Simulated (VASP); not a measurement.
Input of a VASP 6.6.1 run:

INCAR

```
SYSTEM = LiBeAl
PREC = Accurate
ENCUT = 520
EDIFF = 1E-6
ISMEAR = 0
SIGMA = 0.1
LREAL = .False.
LASPH = .True.
NELM = 100
ALGO = Normal
ISIF = 2
LWAVE = .False.
LCHARG = .False.
GGA = PE
NBANDS = 11
```

File KPOINTS:

```
regular mesh
0
Gamma
  18 18 8
  0 0 0
```

The input POSCAR:

```
LiBeAl
1.0
    2.6937900924      0.0000000000      0.0000000000
   -1.3468950462      2.3328906525      0.0000000000
    0.0000000000      0.0000000000      6.4832523178
Li Be Al
1 1 1
Direct
    0.6666666667      0.3333333333      0.6639046956
    0.0000000000      0.0000000000      0.9903272459
    0.3333333333      0.6666666667      0.3009610285
```

Potentials or basis: VASP PAW PBE potentials, release 64 (Li_sv, Be, Al).

The run is started by

```console
$ cat potpaw_PBE.64/Li_sv/POTCAR potpaw_PBE.64/Be/POTCAR potpaw_PBE.64/Al/POTCAR > POTCAR
$ mpirun -np 1 vasp_std > vasp.out
```

(1) What does it give for the band gap on the k mesh?

## Answers

(1) zero (band 4 reaches 5.79 eV, above the bottom of band 5 at 4.71 eV).

Cost: the PBE single point behind this (3 atoms in its input) took 30 s of wall time on one MPI rank of Intel Xeon 6975P-C (Granite Rapids). The host was shared, so the time is rough.
